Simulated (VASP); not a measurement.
## Fe: single point with PBE+U

Fe:

```
CELL_PARAMETERS angstrom
2.81530 0.00000 0.00000
0.00000 2.81530 0.00000
0.00000 0.00000 2.79830
ATOMIC_POSITIONS crystal
Fe 0.00000 0.00000 0.00000
Fe 0.50000 0.50000 0.50000
```

* Program: VASP 6.6.1
* Task: single point
* Functional: PBE
* Potentials or basis: VASP PAW PBE potentials, release 64 (Fe)
* Cutoff: 600 eV
* k mesh: 4 × 4 × 4
* Occupations: fermi-dirac, width 0.1 eV
* Spin: collinear spin, antiferromagnetic start
* Starting moments: [3.25, -3.25] μB
* Hubbard terms: Fe d U = 4.0 eV
* Dipole correction: no
* Further INCAR settings: ALGO = Normal; EDIFF = 1e-06; NBANDS = 19

```json
{
  "Pressure": "35.6 GPa",
  "Band gap on the k mesh": "zero (filled and empty bands overlap)",
  "Net moment": "0.00 μB per cell",
  "Site moments": "Fe +3.08, -3.08 μB",
  "Valence electrons inside the program's atomic spheres": "Fe 7.35"
}
```

Stress tensor (GPa, compression positive):
```
35.48  0.00  0.00
 0.00 35.48  0.00
 0.00  0.00 35.73
```

Levels at points of the mesh, in eV from the Fermi level:
Spin up:
```csv
k point,band 4,band 5,band 6,band 7,band 8,band 9,band 10,band 11,band 12,band 13
"(0.00, 0.00, 0.00)",-4.33,-4.33,-4.32,-0.01,0.02,1.10,1.11,1.11,9.18,9.18
"(0.50, 0.00, 0.00)",-4.69,-4.68,-4.03,-2.07,-0.67,-0.29,-0.24,0.76,2.64,14.89
"(0.50, 0.50, 0.00)",-5.14,-4.00,-1.87,-0.44,-0.44,0.50,0.99,0.99,2.10,6.97
"(0.00, 0.00, 0.50)",-4.73,-4.73,-4.01,-2.02,-0.71,-0.29,-0.29,0.75,2.75,14.85
"(0.50, 0.00, 0.50)",-5.14,-4.01,-1.82,-0.40,-0.38,0.49,0.98,0.99,2.18,7.01
"(0.50, 0.50, 0.50)",-3.99,-3.96,-2.38,-2.38,-2.37,2.15,2.26,7.37,7.39,7.39
```
Spin down:
```csv
k point,band 6,band 7,band 8,band 9,band 10,band 11
"(0.00, 0.00, 0.00)",-4.32,-0.01,0.02,1.10,1.11,1.11
"(0.50, 0.00, 0.00)",-4.03,-2.07,-0.67,-0.29,-0.24,0.76
"(0.50, 0.50, 0.00)",-1.87,-0.44,-0.44,0.50,0.99,0.99
"(0.00, 0.00, 0.50)",-4.01,-2.02,-0.71,-0.29,-0.29,0.75
"(0.50, 0.00, 0.50)",-1.82,-0.40,-0.38,0.49,0.98,0.99
"(0.50, 0.50, 0.50)",-2.38,-2.38,-2.37,2.15,2.26,7.37
```

Eigenvalues of the final occupation matrices:
```tsv
site	spin	trace	eigenvalues
site 1 d	1	4.58	0.88 0.88 0.88 0.96 0.96
site 1 d	2	1.63	0.24 0.26 0.37 0.37 0.38
site 2 d	1	1.63	0.24 0.26 0.37 0.37 0.38
site 2 d	2	4.58	0.88 0.88 0.88 0.96 0.96
```

Run time: 39 s on 1 thread of Intel Xeon 8481C, with other jobs on the host, peak memory 0.15 GiB.

Caveat: the k points lie up to 0.56 Å⁻¹ apart; the antiferromagnetic order is the one typed at the start, and another may lie lower; the U is typed as a test and isn't derived for this compound. The state reached can hang on the start; a lower one may exist.
